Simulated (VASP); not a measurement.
# MoSe2 in VASP: notebook, part 2 of 2

VASP 6.6.1. Earlier steps stand in the parts before.

## (4) Single point, PBE

This run uses another cell than the first one.

File INCAR:

```
SYSTEM = MoSe2
PREC     = Accurate       ! precision mode
ENCUT    = 400            ! plane-wave cutoff, eV
EDIFF    = 1E-6           ! SCF threshold, eV
ISMEAR   = 0              ! smearing method
SIGMA    = 0.02           ! smearing width, eV
LREAL    = .FALSE.        ! projectors in reciprocal space
LASPH    = .TRUE.         ! aspherical terms in the spheres
NELM     = 120            ! most SCF steps
ALGO     = Normal         ! electronic algorithm
ISIF     = 2              ! what is computed and relaxed
LWAVE    = .FALSE.        ! write WAVECAR
LCHARG   = .FALSE.        ! write CHGCAR
LDIPOL   = .TRUE.       
IDIPOL   = 3            
DIPOL    = 0.5 0.5 0.500
GGA      = PE             ! functional
NBANDS   = 20             ! bands
GGA_COMPAT= .FALSE.      
NELMDL   = -8
```

File KPOINTS:

```
Automatic mesh
0
G
  9 9 1
  0 0 0
```

File POSCAR:

```
MoSe2
1.0
    3.3197032370      0.0000000000      0.0000000000
   -1.6598516180      2.8749473360      0.0000000000
    0.0000000000      0.0000000000     26.6752706100
Se Mo
2 1
Direct
    0.3333333333      0.6666666667      0.4374395230
    0.3333333333      0.6666666667      0.5625604770
    0.6666666667      0.3333333333      0.5000000000
```

Potentials or basis: VASP PAW PBE potentials, release 64 (Se, Mo_sv).

Run with:

```
cat potpaw_PBE.64/Se/POTCAR potpaw_PBE.64/Mo_sv/POTCAR > POTCAR
mpirun -np 1 vasp_std > vasp.out
```

OUTCAR:

```text
SYSTEM = MoSe2
   PREC = Accurate
   ENCUT = 400
   EDIFF = 1E-6
   ISMEAR = 0
   LREAL = .FALSE.
   LASPH = .TRUE.
   NELM = 120
   ISIF = 2
   GGA = PE
   NELMDL = -8

 ion  position               nearest neighbor table
   1  0.333  0.667  0.437-   3 2.54   3 2.54   3 2.54
   2  0.333  0.667  0.563-   3 2.54   3 2.54   3 2.54
   3  0.667  0.333  0.500-   1 2.54   2 2.54   1 2.54   2 2.54   1 2.54   2 2.54

  LATTYP: Found a hexagonal cell.
 ALAT       =     3.3197032370
 C/A-ratio  =     8.0354383225

  Lattice vectors:

 A1 = (   3.3197032370,   0.0000000000,   0.0000000000)
 A2 = (  -1.6598516180,   2.8749473360,   0.0000000000)
 A3 = (   0.0000000000,   0.0000000000,  26.6752706100)

Analysis of symmetry for initial positions (statically):
=====================================================================
 Subroutine PRICEL returns:
 Original cell was already a primitive cell.

 Routine SETGRP: Setting up the symmetry group for a
 hexagonal supercell.

 Subroutine GETGRP returns: Found 12 space group operations
 (whereof 12 operations were pure point group operations)
 out of a pool of 24 trial point group operations.

The static configuration has the point symmetry D_3h.

Analysis of symmetry for dynamics (positions and initial velocities):
=====================================================================
 Subroutine PRICEL returns:
 Original cell was already a primitive cell.

 Routine SETGRP: Setting up the symmetry group for a
 hexagonal supercell.

 Subroutine GETGRP returns: Found 12 space group operations
 (whereof 12 operations were pure point group operations)
 out of a pool of 24 trial point group operations.

The dynamic configuration has the point symmetry D_3h.

 Subroutine INISYM returns: Found 12 space group operations
 (whereof 12 operations are pure point group operations),
 and found     1 'primitive' translations

----------------------------------------------------------------------------------------

                                     Primitive cell

  volume of cell :     254.5880

  direct lattice vectors                    reciprocal lattice vectors
     3.319703237  0.000000000  0.000000000     0.301231745  0.173916229  0.000000000
    -1.659851618  2.874947336  0.000000000     0.000000000  0.347832459  0.000000000
     0.000000000  0.000000000 26.675270610     0.000000000  0.000000000  0.037487905

  length of vectors
     3.319703237  3.319703237 26.675270610     0.347832458  0.347832459  0.037487905

  position of ions in fractional coordinates (direct lattice)
     0.333333333  0.666666667  0.437439523
     0.333333333  0.666666667  0.562560477
     0.666666667  0.333333333  0.500000000

  ion indices of the primitive-cell ions
   primitive index   ion index
                 1           1
                 2           2
                 3           3

----------------------------------------------------------------------------------------

 KPOINTS: Automatic mesh

Automatic generation of k-mesh.
 Grid dimensions read from file:
 generate k-points for:    9    9    1

 Generating k-lattice:
[... 24 lines left out ...]
  0.111111  0.111111  0.000000      6.000000
  0.222222  0.111111  0.000000     12.000000
  0.333333  0.111111  0.000000     12.000000
  0.444444  0.111111  0.000000      6.000000
  0.222222  0.222222  0.000000      6.000000
  0.333333  0.222222  0.000000     12.000000
  0.333333  0.333333  0.000000      2.000000
   k-points           NKPTS =     12   k-points in BZ     NKDIM =     12   number of bands    NBANDS=     20
   number of dos      NEDOS =    301   number of ions     NIONS =      3
   total plane-waves  NPLWV = 103680
   dimension x,y,z NGX =    24 NGY =   24 NGZ =  180
   dimension x,y,z NGXF=    48 NGYF=   48 NGZF=  360
   ions per type =               2   1
   NGX,Y,Z   is equivalent  to a cutoff of  12.02, 12.02, 11.22 a.u.
   NGXF,Y,Z  is equivalent  to a cutoff of  24.04, 24.04, 22.44 a.u.
 SYSTEM =  MoSe2
   PREC   = accura    normal or accurate (medium, high low for compatibility)
   ISTART =      0    job   : 0-new  1-cont  2-samecut
   ICHARG =      2    charge: 1-file 2-atom 10-const
   ISPIN  =      1    spin polarized calculation?
   LNONCOLLINEAR =      F non collinear calculations
   LSORBIT =      F    spin-orbit coupling
   LASPH  =      T    aspherical Exc in radial PAW
   ENCUT  =  400.0 eV  29.40 Ry    5.42 a.u.   5.41  5.41 43.50*2*pi/ulx,y,z
   NELM   =    120;   NELMIN=  2; NELMDL= -8     # of ELM steps
   EDIFF  = 0.1E-05   stopping-criterion for ELM
   LREAL  =      F    real-space projection
   EDIFFG = 0.1E-04   stopping-criterion for IOM
   NSW    =      0    number of steps for IOM
   IBRION =     -1    ionic relax: 0-MD 1-quasi-New 2-CG
   NFREE  =      0    steps in history (QN), initial steepest desc. (CG)
   ISIF   =      2    stress and relaxation
   ISYM   =      2    0-nonsym 1-usesym 2-fastsym
   POTIM  = 0.5000    time-step for ionic-motion
   TEBEG  =    0.0;   TEEND  =   0.0 temperature during run
   PSTRESS=    0.0 pullay stress
   NELECT =      26.0000    total number of electrons
   NUPDOWN=      -1.0000    fix difference up-down
   EMIN   =  10.00;   EMAX   =-10.00  energy-range for DOS
   EFERMI =   0.00;   METHOD = LEGACY
   ISMEAR =     0;   SIGMA  =   0.02  broadening in eV -4-tet -1-fermi 0-gaus
   EFERMI_NEDOS =   21; number of points for ismear=-14 and -15
   IALGO  =     38    algorithm
   IMIX   =      4    mixing-type and parameters
     AMIX     =   0.40;   BMIX     =  1.00
     AMIX_MAG =   1.60;   BMIX_MAG =  1.00
  volume/ion in A,a.u.               =      84.86       572.68
  Fermi-wavevector in a.u.,A,eV,Ry     =   0.765221  1.446057  7.967061  0.585562
  Thomas-Fermi vector in A             =   1.865294
   LORBIT       =      0    0 simple, 1 ext, 2 COOP (PROOUT), +10 PAW based schemes
   GGA     = PE    functional components
   LHFCALC =     F    Hartree Fock is set to
   AEXX    =    0.0000 exact exchange contribution
   IVDW    =     0    specifies the selected vdW correction
   LEPSILON=     F    determine dielectric tensor
   LRPA    =     F    only Hartree local field effects (RPA)
 non-spin polarized calculation
 Gauss-broadening in eV      SIGMA  =   0.02
  energy-cutoff  :      400.00
  volume of cell :      254.59
 maximum number of plane-waves:      4719
 NGX is ok and might be reduce to    24
   NGX = 11   NGY = 11   NGZ = 87

 dipolmoment           0.000000      0.000000      0.000000 electrons x Angstroem

 number of electron      26.0000000 magnetization

 dipolmoment           0.000000      0.000000     -0.000000 electrons x Angstroem

 Free energy of the ion-electron system (eV)
  ---------------------------------------------------
  ext. energy  EPLUGINS =         0.00000000
  ---------------------------------------------------
  free energy    TOTEN  =       -19.98704615 eV

  energy without entropy =      -19.98704615  energy(sigma->0) =      -19.98704615

 E-fermi :  -2.4313     XC(G=0):  -2.9771

 val. band max:       -2.6172730098   @ k =   0.3333   0.3333   0.0000
 cond. band min:      -1.1681047438   @ k =   0.3333   0.3333   0.0000
 fundamental gap:      1.4491682660
 Fermi energy:        -2.4313337221

 k-point     1 :       0.0000    0.0000    0.0000
  band No.  band energies     occupation
      1     -63.4534      2.00000
      2     -37.5998      2.00000
      3     -37.4398      2.00000
      4     -37.4398      2.00000
      5     -16.7749      2.00000
      6     -15.7741      2.00000
[... 265 lines left out ...]
     19       4.1871      0.00000
     20       6.2927      0.00000

------------------------ aborting loop because EDIFF is reached ----------------------------------------

 vacuum level on the upper side and lower side of the slab       (xc-potential included)        -0.009        -0.009

  FORCE on cell =-STRESS in cart. coord.  units (eV):
  Direction    XX          YY          ZZ          XY          YZ          ZX
  --------------------------------------------------------------------------------------
  -------------------------------------------------------------------------------------
  Total       -0.0220482     -0.0220482      0.0091336     -0.0000000      0.0000000      0.0000000
  in kB       -0.1387539     -0.1387539      0.0574797     -0.0000000      0.0000000      0.0000000
  external PRESSURE =      -0.0733427 kB  Pullay stress =       0.0000000 kB

 VOLUME and BASIS-vectors are now :
 -----------------------------------------------------------------------------
  energy-cutoff  :      400.00
  volume of cell :      254.59
      direct lattice vectors                 reciprocal lattice vectors
     3.319703237  0.000000000  0.000000000     0.301231745  0.173916229  0.000000000
    -1.659851618  2.874947336  0.000000000     0.000000000  0.347832459  0.000000000
     0.000000000  0.000000000 26.675270610     0.000000000  0.000000000  0.037487905

 POSITION                                       TOTAL-FORCE (eV/Angst)
 -----------------------------------------------------------------------------------
      0.00000      1.91663     11.66882         0.000000      0.000000     -0.039106
      0.00000      1.91663     15.00645         0.000000      0.000000      0.039106
      1.65985      0.95832     13.33764        -0.000000     -0.000000     -0.000000
 -----------------------------------------------------------------------------------
    total drift:                               -0.000000      0.000000      0.000000

  FREE ENERGIE OF THE ION-ELECTRON SYSTEM (eV)
  ---------------------------------------------------
  free  energy   TOTEN  =       -19.9870461483 eV

  energy  without entropy=      -19.9870461483  energy(sigma->0) =      -19.98704615

 vacuum level on the upper side and lower side of the slab         2.700         2.700
```

It took 65 s on 1 thread of Intel Xeon 8481C, shared host; peak memory 0.32 GiB.

What came out:

* Free energy: -19.9870 eV
* Largest force: 0.039 eV/Å
* Band gap on the k mesh: 1.45 eV

Forces on the atoms (eV/Å):
```
Se   0.000  0.000 -0.039
Se   0.000  0.000  0.039
Mo   0.000  0.000  0.000
```

## (5) Single point, PBE

This run uses another cell than the first one.

File INCAR:

```
PREC = Accurate
ENCUT = 400
EDIFF = 1E-6
ISMEAR = 0
SIGMA = 0.05
LREAL = F
LASPH = T
NELM = 120
ALGO = Normal
ISIF = 2
LWAVE = F
LCHARG = T
LDIPOL = T
IDIPOL = 3
DIPOL = 0.5 0.5 0.500
GGA = PE
LELF = T
LVHAR = T
LVACPOTAV = T
NBANDS = 20
GGA_COMPAT = F
NELMDL = -8
```

File KPOINTS:

```
regular mesh
0
Gamma
  12 12 1
```

File POSCAR:

```
MoSe2
1.0
    3.3222601880      0.0000000000      0.0000000000
   -1.6611300940      2.8771617210      0.0000000000
    0.0000000000      0.0000000000     26.6210062770
Se Mo
2 1
Direct
    0.3333333300      0.6666666600      0.4378216003
    0.3333333300      0.6666666600      0.5621783997
    0.6666666700      0.3333333400      0.5000000000
```

Run with:

```
cat potpaw_PBE.64/Se/POTCAR potpaw_PBE.64/Mo_sv/POTCAR > POTCAR
mpirun -np 1 vasp_std > vasp.out
```

Wall time 1.9 min (1 thread of Intel Xeon 8481C, shared host); peak memory 0.32 GiB.

It converged, with:

| Quantity | Value |
| --- | --- |
| Free energy | -19.9835 eV |
| Largest force | 0.247 eV/Å |
| Band gap on the k mesh | 1.43 eV |

Forces on the atoms (eV/Å):
```
Se   0.000  0.000 -0.247
Se   0.000  0.000  0.247
Mo   0.000  0.000  0.000
```

Levels at points of the mesh, in eV from the valence-band top:
| k point | band 10 | band 11 | band 12 | band 13 | band 14 | band 15 | band 16 | band 17 |
| --- | --- | --- | --- | --- | --- | --- | --- | --- |
| (0.00, 0.00, 0.00) | -1.76 | -1.19 | -1.19 | -0.19 | 2.85 | 2.85 | 3.11 | 3.11 |
| (0.50, 0.00, 0.00) | -2.78 | -1.82 | -0.70 | -0.68 | 1.86 | 2.30 | 3.56 | 4.06 |

## (6) Summary

| level | potentials or basis | cell | k mesh | smearing | gap on the mesh (eV) | largest force (eV/Å) |
| --- | --- | --- | --- | --- | --- | --- |
| LDA | VASP PAW LDA potentials, release 64 (Se, Mo_sv) | a = 3.244, b = 3.244, c = 30.475 Å, angles 90.0, 90.0, 120.0°, 3 atoms, atomic positions A | 12 × 12 × 1 | gaussian 0.02 eV | 1.64 | 0.08 |
| PBE+D3(BJ) | VASP PAW PBE potentials, release 64 (Se, Mo_sv) | a = 3.282, b = 3.282, c = 30.475 Å, angles 90.0, 90.0, 120.0°, 3 atoms, atomic positions B | 12 × 12 × 1 | gaussian 0.02 eV | 1.56 | 0.04 |
| PBE | VASP PAW PBE potentials, release 64 (Se, Mo_sv) | a = 3.320, b = 3.320, c = 26.675 Å, angles 90.0, 90.0, 120.0°, 3 atoms, atomic positions C | 9 × 9 × 1 | gaussian 0.02 eV | 1.45 | 0.04 |
| PBE | VASP PAW PBE potentials, release 64 (Se, Mo_sv) | a = 3.322, b = 3.322, c = 26.621 Å, angles 90.0, 90.0, 120.0°, 3 atoms, atomic positions D | 12 × 12 × 1 | gaussian 0.05 eV | 1.43 | 0.25 |

Alike in all rows: task single point; no spin polarisation; cutoff (eV) 400.

Absolute energies hang on the potentials; compare differences alone.
